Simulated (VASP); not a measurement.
# PrScO (P4/mmm) in VASP: notebook, part 2 of 2

VASP 6.6.1. Earlier steps stand in the parts before.

## (3) Single point, PBE

This run uses another cell than the first one, of 19.46 Å³/atom.

The input, INCAR:

```
SYSTEM = PrScO
PREC = Accurate
ENCUT = 600
EDIFF = 1E-6
ISMEAR = 0
SIGMA = 0.1
LREAL = .False.
LASPH = .True.
NELM = 200
ALGO = Normal
ISIF = 2
LWAVE = .False.
LCHARG = .False.
GGA = PE
NBANDS = 21
GGA_COMPAT = .False.
LMAXMIX = 6
```

The input, KPOINTS:

```
regular mesh
0
Gamma
  10 10 8
  0 0 0
```

The input, POSCAR:

```
PrScO
1.0
    3.7186680993      0.0000000000      0.0000000000
    0.0000000000      3.7186680993      0.0000000000
    0.0000000000      0.0000000000      4.2221591349
Pr Sc O
1 1 1
Direct
    0.5000000000      0.5000000000      0.5000000000
    0.0000000000      0.0000000000      0.0000000000
    0.0000000000      0.0000000000      0.5000000000
```

Potentials or basis: VASP PAW PBE potentials, release 64 (Pr_3, Sc_sv, O), 4f in core.

The run is started by

```console
$ cat potpaw_PBE.64/Pr_3/POTCAR potpaw_PBE.64/Sc_sv/POTCAR potpaw_PBE.64/O/POTCAR > POTCAR
$ mpirun -np 1 vasp_std > vasp.out
```

OUTCAR:

```text
SYSTEM = PrScO
   PREC = Accurate
   ENCUT = 600
   EDIFF = 1E-6
   ISMEAR = 0
   LREAL = .False.
   LASPH = .True.
   NELM = 200
   ISIF = 2
   GGA = PE

 ion  position               nearest neighbor table
   1  0.500  0.500  0.500-   3 2.63   3 2.63   3 2.63   3 2.63   2 3.37   2 3.37   2 3.37   2 3.37
                             2 3.37   2 3.37   2 3.37   2 3.37
   2  0.000  0.000  0.000-   3 2.11   3 2.11   1 3.37   1 3.37   1 3.37   1 3.37   1 3.37   1 3.37
                             1 3.37   1 3.37
   3  0.000  0.000  0.500-   2 2.11   2 2.11   1 2.63   1 2.63   1 2.63   1 2.63

  LATTYP: Found a simple tetragonal cell.
 ALAT       =     3.7186680993
 C/A-ratio  =     1.1353955293

  Lattice vectors:

 A1 = (   3.7186680993,   0.0000000000,   0.0000000000)
 A2 = (   0.0000000000,   3.7186680993,   0.0000000000)
 A3 = (   0.0000000000,   0.0000000000,   4.2221591349)

Analysis of symmetry for initial positions (statically):
=====================================================================
 Subroutine PRICEL returns:
 Original cell was already a primitive cell.

 Routine SETGRP: Setting up the symmetry group for a
 simple tetragonal supercell.

 Subroutine GETGRP returns: Found 16 space group operations
 (whereof 16 operations were pure point group operations)
 out of a pool of 16 trial point group operations.

The static configuration has the point symmetry D_4h.

Analysis of symmetry for dynamics (positions and initial velocities):
=====================================================================
 Subroutine PRICEL returns:
 Original cell was already a primitive cell.

 Routine SETGRP: Setting up the symmetry group for a
 simple tetragonal supercell.

 Subroutine GETGRP returns: Found 16 space group operations
 (whereof 16 operations were pure point group operations)
 out of a pool of 16 trial point group operations.

The dynamic configuration has the point symmetry D_4h.

 Subroutine INISYM returns: Found 16 space group operations
 (whereof 16 operations are pure point group operations),
 and found     1 'primitive' translations

----------------------------------------------------------------------------------------

                                     Primitive cell

  volume of cell :      58.3861

  direct lattice vectors                    reciprocal lattice vectors
     3.718668099  0.000000000  0.000000000     0.268913485  0.000000000  0.000000000
     0.000000000  3.718668099  0.000000000     0.000000000  0.268913485  0.000000000
     0.000000000  0.000000000  4.222159135     0.000000000  0.000000000  0.236845644

  length of vectors
     3.718668099  3.718668099  4.222159135     0.268913485  0.268913485  0.236845644

  position of ions in fractional coordinates (direct lattice)
     0.500000000  0.500000000  0.500000000
     0.000000000  0.000000000  0.000000000
     0.000000000  0.000000000  0.500000000

  ion indices of the primitive-cell ions
   primitive index   ion index
                 1           1
                 2           2
                 3           3

----------------------------------------------------------------------------------------

 KPOINTS: regular mesh

Automatic generation of k-mesh.
 Grid dimensions read from file:
 generate k-points for:   10   10    8

 Generating k-lattice:

  Cartesian coordinates                     Fractional coordinates (reciprocal lattice)
     0.026891349  0.000000000  0.000000000     0.100000000  0.000000000  0.000000000
     0.000000000  0.026891349  0.000000000     0.000000000  0.100000000  0.000000000
     0.000000000  0.000000000  0.029605706     0.000000000  0.000000000  0.125000000

  Length of vectors
     0.026891349  0.026891349  0.029605706

  Shift w.r.t. Gamma in fractional coordinates (k-lattice)
     0.000000000  0.000000000  0.000000000

 Subroutine IBZKPT returns following result:
 ===========================================

 Found    105 irreducible k-points:

 Following reciprocal coordinates:
            Coordinates               Weight
  0.000000  0.000000  0.000000      1.000000
  0.100000  0.000000  0.000000      4.000000
  0.200000  0.000000  0.000000      4.000000
  0.300000  0.000000  0.000000      4.000000
  0.400000  0.000000  0.000000      4.000000
  0.500000  0.000000  0.000000      2.000000
[... 16 lines left out ...]
  0.100000  0.000000  0.125000      8.000000
  0.200000  0.000000  0.125000      8.000000
 [... further k-points ...]
   k-points           NKPTS =    105   k-points in BZ     NKDIM =    105   number of bands    NBANDS=     21
   number of dos      NEDOS =    301   number of ions     NIONS =      3
   total plane-waves  NPLWV =  32400
   dimension x,y,z NGX =    30 NGY =   30 NGZ =   36
   dimension x,y,z NGXF=    60 NGYF=   60 NGZF=   72
   ions per type =               1   1   1
   NGX,Y,Z   is equivalent  to a cutoff of  13.41, 13.41, 14.17 a.u.
   NGXF,Y,Z  is equivalent  to a cutoff of  26.82, 26.82, 28.35 a.u.
 SYSTEM =  PrScO
   PREC   = accura    normal or accurate (medium, high low for compatibility)
   ISTART =      0    job   : 0-new  1-cont  2-samecut
   ICHARG =      2    charge: 1-file 2-atom 10-const
   ISPIN  =      1    spin polarized calculation?
   LNONCOLLINEAR =      F non collinear calculations
   LSORBIT =      F    spin-orbit coupling
   LASPH  =      T    aspherical Exc in radial PAW
   ENCUT  =  600.0 eV  44.10 Ry    6.64 a.u.   7.43  7.43  8.43*2*pi/ulx,y,z
   NELM   =    200;   NELMIN=  2; NELMDL= -5     # of ELM steps
   EDIFF  = 0.1E-05   stopping-criterion for ELM
   LREAL  =      F    real-space projection
   EDIFFG = 0.1E-04   stopping-criterion for IOM
   NSW    =      0    number of steps for IOM
   IBRION =     -1    ionic relax: 0-MD 1-quasi-New 2-CG
   NFREE  =      0    steps in history (QN), initial steepest desc. (CG)
   ISIF   =      2    stress and relaxation
   ISYM   =      2    0-nonsym 1-usesym 2-fastsym
   POTIM  = 0.5000    time-step for ionic-motion
   TEBEG  =    0.0;   TEEND  =   0.0 temperature during run
   PSTRESS=    0.0 pullay stress
   NELECT =      28.0000    total number of electrons
   NUPDOWN=      -1.0000    fix difference up-down
   EMIN   =  10.00;   EMAX   =-10.00  energy-range for DOS
   EFERMI =   0.00;   METHOD = LEGACY
   ISMEAR =     0;   SIGMA  =   0.10  broadening in eV -4-tet -1-fermi 0-gaus
   EFERMI_NEDOS =   21; number of points for ismear=-14 and -15
   IALGO  =     38    algorithm
   IMIX   =      4    mixing-type and parameters
     AMIX     =   0.40;   BMIX     =  1.00
     AMIX_MAG =   1.60;   BMIX_MAG =  1.00
  volume/ion in A,a.u.               =      19.46       131.34
  Fermi-wavevector in a.u.,A,eV,Ry     =   1.281419  2.421530 22.341224  1.642034
  Thomas-Fermi vector in A             =   2.413790
   LORBIT       =      0    0 simple, 1 ext, 2 COOP (PROOUT), +10 PAW based schemes
   GGA     = PE    functional components
   LHFCALC =     F    Hartree Fock is set to
   AEXX    =    0.0000 exact exchange contribution
   IVDW    =     0    specifies the selected vdW correction
   LEPSILON=     F    determine dielectric tensor
   LRPA    =     F    only Hartree local field effects (RPA)
 non-spin polarized calculation
 Gauss-broadening in eV      SIGMA  =   0.10
  energy-cutoff  :      600.00
  volume of cell :       58.39
 maximum number of plane-waves:      1985
 NGX is ok and might be reduce to    30
   NGX = 15   NGY = 15   NGZ = 17

 number of electron      27.9999997 magnetization

 Free energy of the ion-electron system (eV)
  ---------------------------------------------------
  ext. energy  EPLUGINS =         0.00000000
  ---------------------------------------------------
  free energy    TOTEN  =       -21.88042587 eV

  energy without entropy =      -21.87530862  energy(sigma->0) =      -21.87786725

 E-fermi :   4.9217     XC(G=0): -10.5506

 val. band max:        4.8776187435   @ k =   0.3000   0.1000   0.3750
 cond. band min:       4.9385276416   @ k =   0.1000   0.1000   0.5000
 fundamental gap:      0.0609088981
 Fermi energy:         4.9216918083

 k-point     1 :       0.0000    0.0000    0.0000
  band No.  band energies     occupation
      1     -44.6528      2.00000
      2     -31.4066      2.00000
      3     -23.3856      2.00000
      4     -23.2764      2.00000
      5     -23.2764      2.00000
      6     -14.6428      2.00000
[... 13 lines left out ...]
     20       8.8420      0.00000
     21       9.6894      0.00000
[... 529 lines left out ...]
 k-point    24 :       0.2000    0.0000    0.1250
  band No.  band energies     occupation
      1     -44.6511      2.00000
      2     -31.3875      2.00000
      3     -23.4025      2.00000
      4     -23.2946      2.00000
      5     -23.2735      2.00000
      6     -15.0377      2.00000
[... 13 lines left out ...]
     20       8.1831      0.00000
     21       9.3007      0.00000

 [... further k-points ...]
[... 5 lines left out ...]
  --------------------------------------------------------------------------------------
  -------------------------------------------------------------------------------------
  Total       -0.0064961     -0.0064961      0.3166158      0.0000000      0.0000000     -0.0000000
  in kB       -0.1782607     -0.1782607      8.6882787      0.0000000      0.0000000     -0.0000000
  external PRESSURE =       2.7772524 kB  Pullay stress =       0.0000000 kB

 VOLUME and BASIS-vectors are now :
 -----------------------------------------------------------------------------
  energy-cutoff  :      600.00
  volume of cell :       58.39
      direct lattice vectors                 reciprocal lattice vectors
     3.718668099  0.000000000  0.000000000     0.268913485  0.000000000  0.000000000
     0.000000000  3.718668099  0.000000000     0.000000000  0.268913485  0.000000000
     0.000000000  0.000000000  4.222159135     0.000000000  0.000000000  0.236845644

 POSITION                                       TOTAL-FORCE (eV/Angst)
 -----------------------------------------------------------------------------------
      1.85933      1.85933      2.11108         0.000000      0.000000      0.000000
      0.00000      0.00000      0.00000         0.000000      0.000000      0.000000
      0.00000      0.00000      2.11108         0.000000      0.000000      0.000000
 -----------------------------------------------------------------------------------
    total drift:                                0.000000     -0.000000      0.000000

  FREE ENERGIE OF THE ION-ELECTRON SYSTEM (eV)
  ---------------------------------------------------
  free  energy   TOTEN  =       -21.8804258723 eV

  energy  without entropy=      -21.8753086213  energy(sigma->0) =      -21.87786725
```

OSZICAR:

```text
N       E                     dE             d eps       ncg     rms          rms(c)
DAV:   1     0.318252071316E+03    0.31825E+03   -0.14155E+04  4418   0.150E+03
DAV:   2     0.986314503293E+01   -0.30839E+03   -0.29968E+03  4474   0.439E+02
DAV:   3    -0.235970097802E+02   -0.33460E+02   -0.32474E+02  7362   0.126E+02
DAV:   4    -0.253059123658E+02   -0.17089E+01   -0.16953E+01  6804   0.257E+01
DAV:   5    -0.253769085673E+02   -0.70996E-01   -0.70867E-01  6208   0.394E+00    0.126E+01
DAV:   6    -0.219770251502E+02    0.33999E+01   -0.19174E+01  6920   0.345E+01    0.560E+00
DAV:   7    -0.219264770462E+02    0.50548E-01   -0.18704E+00  6012   0.833E+00    0.316E+00
DAV:   8    -0.219003727792E+02    0.26104E-01   -0.41777E-01  6447   0.520E+00    0.101E+00
DAV:   9    -0.218847496345E+02    0.15623E-01   -0.35878E-02  7279   0.161E+00    0.507E-01
DAV:  10    -0.218808505535E+02    0.38991E-02   -0.46296E-02  6426   0.154E+00    0.234E-01
DAV:  11    -0.218803720363E+02    0.47852E-03   -0.47674E-03  6175   0.502E-01    0.573E-02
DAV:  12    -0.218804355605E+02   -0.63524E-04   -0.25274E-04  5897   0.122E-01    0.294E-02
DAV:  13    -0.218804267085E+02    0.88520E-05   -0.61116E-05  6992   0.645E-02    0.797E-03
DAV:  14    -0.218804258723E+02    0.83618E-06   -0.25761E-06  4979   0.123E-02
   1 F= -.21880426E+02 E0= -.21877867E+02  d E =-.511725E-02
```

stdout:

```text
POSCAR found type information on POSCAR PrScO
 POSCAR found :  3 types and       3 ions
 scaLAPACK will be used
 LDA part: xc-table for (Slater+PW92), standard interpolation
 POSCAR, INCAR and KPOINTS ok, starting setup
 FFT: planning ... GRIDC
 FFT: planning ... GRID_SOFT
 FFT: planning ... GRID
 WAVECAR not read
 entering main loop
```

It took 3 min on 1 thread of Intel Xeon Platinum 8259CL at 2.50GHz (Skylake/Cascade Lake), shared host; peak memory 0.31 GiB.

Results:

```
Free energy            : -21.8804 eV
Pressure               : 0.3 GPa
Band gap on the k mesh : zero (bands 14 and 15 overlap by 1.38 eV)
```

Caveat: spin-orbit coupling is left out, which moves the levels of the heavy elements; the 4f electrons are frozen in the core, so they carry no moment and show no levels; the run has no spin polarisation. Spin polarisation is off, so any magnetic state and its effect on volume and gap are missing.

The gap in the log of VASP goes by the Fermi energy; the results here count the filled bands.